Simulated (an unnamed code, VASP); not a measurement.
# One calculation of Ca, two programs

```
Ca
1.0
    -2.18400    2.18400    2.35200
     2.18400   -2.18400    2.35200
     2.18400    2.18400   -2.35200
Ca
1
Cartesian
  0.0000 0.0000 0.0000
```

Change from the starting cell: strain -0.025 along x and y, +0.050 along z, atoms carried along.

Alike in both runs: task single point; functional r2SCAN; k mesh 16 × 16 × 16; occupations gaussian, width 0.15 eV; no spin polarisation.

|  | VASP | unnamed code |
| --- | --- | --- |
| version | VASP 6.6.1 | unnamed code |
| potentials or method | VASP PAW PBE potentials, release 64 (Ca_sv) | scalar-relativistic, plane waves, PAW |
| plane-wave cutoff (eV) | 550 | 500 |
| valence electrons in the cell | 10 | 10 |

|  | VASP | unnamed code | unnamed code less VASP |
| --- | --- | --- | --- |
| gap on the k mesh at the Fermi level (eV) | none | none | - |
| pressure (GPa) | -0.6 | -0.6 | -0.05 |
| traceless stress, the component that is largest in VASP (GPa) | 0.09 | 0.09 | -0.001 |

VASP's potentials were made for PBE, not for r2SCAN. A gap of «none» marks a metal or a gap that the smearing closes.

Run times:

|  | VASP | unnamed code |
| --- | --- | --- |
| wall time | not given | 22 s |
| run on | 1 core | 1 thread |
| processor | virtual AMD Turin | Arm Neoverse V1 |
| launch command | `mpirun -np 1 vasp_std > vasp.out` | `dft run input.yaml --threads 1 --pin off --max-ram 2560MiB --backend cpu --events-out ev --progress --plain --runs-dir out` |

Each run was timed once on a shared host, so it is rough. A run may also have computed things that aren't shown. The unnamed code was a development build.
